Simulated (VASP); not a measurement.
# ZnS (P6_3mc) in VASP: single point with PBE

Aim: the single point of ZnS with PBE.

Program: VASP 6.6.1. These are calculated values, not measurements. Logs are shortened: lines on timing, memory, paths and dates and some standing lists are left out, and cuts for length are marked.

### 1 The cell of the first run

The structure is hexagonal, space group P6_3mc (No. 186). The conventional cell has a = 3.846 Å, b = 3.846 Å, c = 6.304 Å, α = 90.00°, β = 90.00°, γ = 120.00°. Within 3.1 Å of Zn (site symmetry 3m) lie 4 S at 2.36 Å. S (site symmetry 3m) has 4 Zn at 2.36 Å within 3.1 Å.

### 2 Single point, PBE

Input file POSCAR:

```
ZnS
1.0
    3.8457472788      0.0000000000      0.0000000000
   -1.9228736394      3.3305148400      0.0000000000
    0.0000000000      0.0000000000      6.3043756767
Zn S
2 2
Direct
    0.3333333333      0.6666666667      0.0052019376
    0.6666666667      0.3333333333      0.5052019376
    0.3333333333      0.6666666667      0.3797980624
    0.6666666667      0.3333333333      0.8797980624
```

Input file INCAR.step1:

```
ALGO = Normal
EDIFF = 1E-6
ENCUT = 520
GGA = PE
ISIF = 2
ISMEAR = 0
LASPH = T
LCHARG = T
LREAL = F
LWAVE = F
NBANDS = 26
NELM = 80
PREC = Accurate
SIGMA = 0.05
```

Input file KPOINTS.step1:

```
k-points
0
Gamma
  10 10 6
```

Input file INCAR.step2:

```
ALGO = Normal
EDIFF = 1E-6
ENCUT = 520
GGA = PE
ICHARG = 11
ISIF = 2
ISMEAR = -5
LASPH = T
LCHARG = F
LORBIT = 11
LREAL = F
LWAVE = F
NEDOS = 2001
NELM = 80
PREC = Accurate
SIGMA = 0.05
```

Input file KPOINTS.step2:

```
k-points
0
Gamma
  15 15 9
```

Potentials or basis: VASP PAW PBE potentials, release 64 (Zn, S).

Launch:

```sh
cat potpaw_PBE.64/Zn/POTCAR potpaw_PBE.64/S/POTCAR > POTCAR
cp INCAR.step1 INCAR
cp KPOINTS.step1 KPOINTS
mpirun -np 1 vasp_std > vasp.out
cp INCAR.step2 INCAR
cp KPOINTS.step2 KPOINTS
mpirun -np 1 vasp_std > vasp.out
```

OUTCAR:

```text
EDIFF = 1E-6
   ENCUT = 520
   GGA = PE
   ICHARG = 11
   ISIF = 2
   ISMEAR = -5
   LASPH = T
   LORBIT = 11
   LREAL = F
   NELM = 80
   PREC = Accurate

 ion  position               nearest neighbor table
   1  0.333  0.667  0.005-   4 2.36   4 2.36   4 2.36   3 2.36
   2  0.667  0.333  0.505-   3 2.36   3 2.36   3 2.36   4 2.36
   3  0.333  0.667  0.380-   2 2.36   2 2.36   2 2.36   1 2.36
   4  0.667  0.333  0.880-   1 2.36   1 2.36   1 2.36   2 2.36

  LATTYP: Found a hexagonal cell.
 ALAT       =     3.8457472788
 C/A-ratio  =     1.6393109634

  Lattice vectors:

 A1 = (   3.8457472788,   0.0000000000,   0.0000000000)
 A2 = (  -1.9228736394,   3.3305148400,   0.0000000000)
 A3 = (   0.0000000000,   0.0000000000,   6.3043756767)

Analysis of symmetry for initial positions (statically):
=====================================================================
 Subroutine PRICEL returns:
 Original cell was already a primitive cell.

 Routine SETGRP: Setting up the symmetry group for a
 hexagonal supercell.

 Subroutine GETGRP returns: Found 12 space group operations
 (whereof  6 operations were pure point group operations)
 out of a pool of 24 trial point group operations.

The static configuration has the point symmetry C_3v.
 The point group associated with its full space group is C_6v.

Analysis of symmetry for dynamics (positions and initial velocities):
=====================================================================
 Subroutine PRICEL returns:
 Original cell was already a primitive cell.

 Routine SETGRP: Setting up the symmetry group for a
 hexagonal supercell.

 Subroutine GETGRP returns: Found 12 space group operations
 (whereof  6 operations were pure point group operations)
 out of a pool of 24 trial point group operations.

The dynamic configuration has the point symmetry C_3v.
 The point group associated with its full space group is C_6v.

 Subroutine INISYM returns: Found 12 space group operations
 (whereof  6 operations are pure point group operations),
 and found     1 'primitive' translations

----------------------------------------------------------------------------------------

                                     Primitive cell

  volume of cell :      80.7485

  direct lattice vectors                    reciprocal lattice vectors
     3.845747279  0.000000000  0.000000000     0.260027487  0.150126940  0.000000000
    -1.922873639  3.330514840  0.000000000     0.000000000  0.300253879  0.000000000
     0.000000000  0.000000000  6.304375677     0.000000000  0.000000000  0.158619989

  length of vectors
     3.845747279  3.845747279  6.304375677     0.300253879  0.300253879  0.158619989

  position of ions in fractional coordinates (direct lattice)
     0.333333333  0.666666667  0.005201938
     0.666666667  0.333333333  0.505201938
     0.333333333  0.666666667  0.379798062
     0.666666667  0.333333333  0.879798062

  ion indices of the primitive-cell ions
   primitive index   ion index
                 1           1
                 2           2
                 3           3
                 4           4

----------------------------------------------------------------------------------------

 KPOINTS: k-points

Automatic generation of k-mesh.
 Grid dimensions read from file:
 generate k-points for:   15   15    9

 Generating k-lattice:

  Cartesian coordinates                     Fractional coordinates (reciprocal lattice)
     0.017335166  0.010008463  0.000000000     0.066666667  0.000000000  0.000000000
     0.000000000  0.020016925  0.000000000     0.000000000  0.066666667  0.000000000
     0.000000000  0.000000000  0.017624443     0.000000000  0.000000000  0.111111111

  Length of vectors
     0.020016925  0.020016925  0.017624443

  Shift w.r.t. Gamma in fractional coordinates (k-lattice)
     0.000000000  0.000000000  0.000000000

 TETIRR: Found   1950 inequivalent tetrahedra from    12150

 Subroutine IBZKPT returns following result:
 ===========================================

 Found    135 irreducible k-points:

 Following reciprocal coordinates:
            Coordinates               Weight
  0.000000  0.000000  0.000000      1.000000
  0.066667 -0.000000  0.000000      6.000000
  0.133333  0.000000  0.000000      6.000000
  0.200000 -0.000000  0.000000      6.000000
  0.266667  0.000000  0.000000      6.000000
  0.333333  0.000000  0.000000      6.000000
[... 16 lines left out ...]
  0.333333  0.200000  0.000000     12.000000
  0.400000  0.200000  0.000000      6.000000
 [... further k-points ...]
   k-points           NKPTS =    135   k-points in BZ     NKDIM =    135   number of bands    NBANDS=     22
   number of dos      NEDOS =   2001   number of ions     NIONS =      4
   total plane-waves  NPLWV =  43200
   dimension x,y,z NGX =    30 NGY =   30 NGZ =   48
   dimension x,y,z NGXF=    60 NGYF=   60 NGZF=   96
   ions per type =               2   2
   NGX,Y,Z   is equivalent  to a cutoff of  12.97, 12.97, 12.66 a.u.
   NGXF,Y,Z  is equivalent  to a cutoff of  25.94, 25.94, 25.32 a.u.
 SYSTEM =  unknown system
   PREC   = accura    normal or accurate (medium, high low for compatibility)
   ISTART =      0    job   : 0-new  1-cont  2-samecut
   ICHARG =     11    charge: 1-file 2-atom 10-const
   ISPIN  =      1    spin polarized calculation?
   LNONCOLLINEAR =      F non collinear calculations
   LSORBIT =      F    spin-orbit coupling
   LASPH  =      T    aspherical Exc in radial PAW
   ENCUT  =  520.0 eV  38.22 Ry    6.18 a.u.   7.15  7.15 11.72*2*pi/ulx,y,z
   NELM   =     80;   NELMIN=  2; NELMDL=  0     # of ELM steps
   EDIFF  = 0.1E-05   stopping-criterion for ELM
   LREAL  =      F    real-space projection
   EDIFFG = 0.1E-04   stopping-criterion for IOM
   NSW    =      0    number of steps for IOM
   IBRION =     -1    ionic relax: 0-MD 1-quasi-New 2-CG
   NFREE  =      0    steps in history (QN), initial steepest desc. (CG)
   ISIF   =      2    stress and relaxation
   ISYM   =      2    0-nonsym 1-usesym 2-fastsym
   POTIM  = 0.5000    time-step for ionic-motion
   TEBEG  =    0.0;   TEEND  =   0.0 temperature during run
   PSTRESS=    0.0 pullay stress
   NELECT =      36.0000    total number of electrons
   NUPDOWN=      -1.0000    fix difference up-down
   EMIN   =  10.00;   EMAX   =-10.00  energy-range for DOS
   EFERMI =   0.00;   METHOD = LEGACY
   ISMEAR =    -5;   SIGMA  =   0.05  broadening in eV -4-tet -1-fermi 0-gaus
   EFERMI_NEDOS =   21; number of points for ismear=-14 and -15
   IALGO  =     38    algorithm
   IMIX   =      4    mixing-type and parameters
     AMIX     =   0.40;   BMIX     =  1.00
     AMIX_MAG =   1.60;   BMIX_MAG =  1.00
  volume/ion in A,a.u.               =      20.19       136.23
  Fermi-wavevector in a.u.,A,eV,Ry     =   1.250636  2.363359 21.280742  1.564090
  Thomas-Fermi vector in A             =   2.384621
   LORBIT       =     11    0 simple, 1 ext, 2 COOP (PROOUT), +10 PAW based schemes
   GGA     = PE    functional components
   LHFCALC =     F    Hartree Fock is set to
   AEXX    =    0.0000 exact exchange contribution
   IVDW    =     0    specifies the selected vdW correction
   LEPSILON=     F    determine dielectric tensor
   LRPA    =     F    only Hartree local field effects (RPA)
 non-spin polarized calculation
 Fermi weights with tetrahedron method with Bloechl corrections
  energy-cutoff  :      520.00
  volume of cell :       80.75
 maximum number of plane-waves:      2205
 NGX is ok and might be reduce to    30

 number of electron      36.0000011 magnetization

 Free energy of the ion-electron system (eV)
  ---------------------------------------------------
  ext. energy  EPLUGINS =         0.00000000
  ---------------------------------------------------
  free energy    TOTEN  =       -13.69383554 eV

  energy without entropy =      -13.69383554  energy(sigma->0) =      -13.69383554

 E-fermi :   1.9150     XC(G=0):  -9.5158

 val. band max:        1.9119570698   @ k =   0.0000   0.0000   0.0000
 cond. band min:       3.9944601596   @ k =   0.0000   0.0000   0.0000
 fundamental gap:      2.0825030898
 Fermi energy:         1.9149725169

 k-point     1 :       0.0000    0.0000    0.0000
  band No.  band energies     occupation
      1     -11.0942      2.00000
      2     -10.2047      2.00000
      3      -4.3428      2.00000
      4      -4.3311      2.00000
      5      -4.3311      2.00000
      6      -4.2528      2.00000
[... 14 lines left out ...]
     21       8.2396      0.00000
     22       8.2422      0.00000

 k-point     2 :       0.0667   -0.0000    0.0000
  band No.  band energies     occupation
      1     -11.0652      2.00000
      2     -10.1883      2.00000
      3      -4.3399      2.00000
      4      -4.3297      2.00000
      5      -4.3252      2.00000
      6      -4.2498      2.00000
[... 14 lines left out ...]
     21       8.0785      0.00000
     22       8.3292      0.00000

 k-point     3 :       0.1333    0.0000    0.0000
  band No.  band energies     occupation
      1     -10.9806      2.00000
      2     -10.1423      2.00000
      3      -4.3399      2.00000
      4      -4.3171      2.00000
      5      -4.3091      2.00000
      6      -4.2388      2.00000
[... 14 lines left out ...]
     21       7.7920      0.00000
     22       8.5582      0.00000
[... 476 lines left out ...]
 k-point    23 :       0.3333    0.2000    0.0000
  band No.  band energies     occupation
      1     -10.1719      2.00000
      2      -9.9059      2.00000
      3      -4.2993      2.00000
      4      -4.2005      2.00000
      5      -4.0970      2.00000
      6      -4.0557      2.00000
[... 14 lines left out ...]
     21       7.1887      0.00000
     22       9.0086      0.00000

 k-point    24 :       0.4000    0.2000    0.0000
  band No.  band energies     occupation
      1     -10.1136      2.00000
      2      -9.9180      2.00000
      3      -4.3015      2.00000
      4      -4.1953      2.00000
      5      -4.0837      2.00000
      6      -4.0297      2.00000
[... 14 lines left out ...]
     21       7.1718      0.00000
     22       9.1410      0.00000

 [... further k-points ...]

------------------------ aborting loop because EDIFF is reached ----------------------------------------

  FORCE on cell =-STRESS in cart. coord.  units (eV):
  Direction    XX          YY          ZZ          XY          YZ          ZX
  --------------------------------------------------------------------------------------
  -------------------------------------------------------------------------------------
  Total        0.0842731      0.0842731      0.0990036      0.0000000     -0.0000000      0.0000000
  in kB        1.6721126      1.6721126      1.9643883      0.0000000     -0.0000000      0.0000000
  external PRESSURE =       1.7695378 kB  Pullay stress =       0.0000000 kB

 VOLUME and BASIS-vectors are now :
 -----------------------------------------------------------------------------
  energy-cutoff  :      520.00
  volume of cell :       80.75
      direct lattice vectors                 reciprocal lattice vectors
     3.845747279  0.000000000  0.000000000     0.260027487  0.150126940  0.000000000
    -1.922873639  3.330514840  0.000000000     0.000000000  0.300253879  0.000000000
     0.000000000  0.000000000  6.304375677     0.000000000  0.000000000  0.158619989

 POSITION                                       TOTAL-FORCE (eV/Angst)
 -----------------------------------------------------------------------------------
     -0.00000      2.22034      0.03279         0.000000     -0.000000      0.000980
      1.92287      1.11017      3.18498        -0.000000      0.000000      0.000980
     -0.00000      2.22034      2.39439        -0.000000      0.000000     -0.000980
      1.92287      1.11017      5.54658        -0.000000     -0.000000     -0.000980
 -----------------------------------------------------------------------------------
    total drift:                               -0.000000     -0.000000     -0.000214

  FREE ENERGIE OF THE ION-ELECTRON SYSTEM (eV)
  ---------------------------------------------------
  free  energy   TOTEN  =       -13.6938355394 eV

  energy  without entropy=      -13.6938355394  energy(sigma->0) =      -13.69383554

 total charge

# of ion       s       p       d       tot
------------------------------------------
    1        0.512   0.456   9.798  10.766
    2        0.512   0.456   9.798  10.766
    3        1.315   2.427   0.000   3.743
    4        1.315   2.427   0.000   3.743
--------------------------------------------------
tot          3.655   5.767  19.596  29.018
```

It took 6 min on 1 thread of Intel Xeon Platinum 8259CL at 2.50GHz (Skylake/Cascade Lake), shared host; peak memory 0.34 GiB.

What came out:

```
Valence electrons inside the program's atomic spheres : Zn 10.77; S 3.74
```
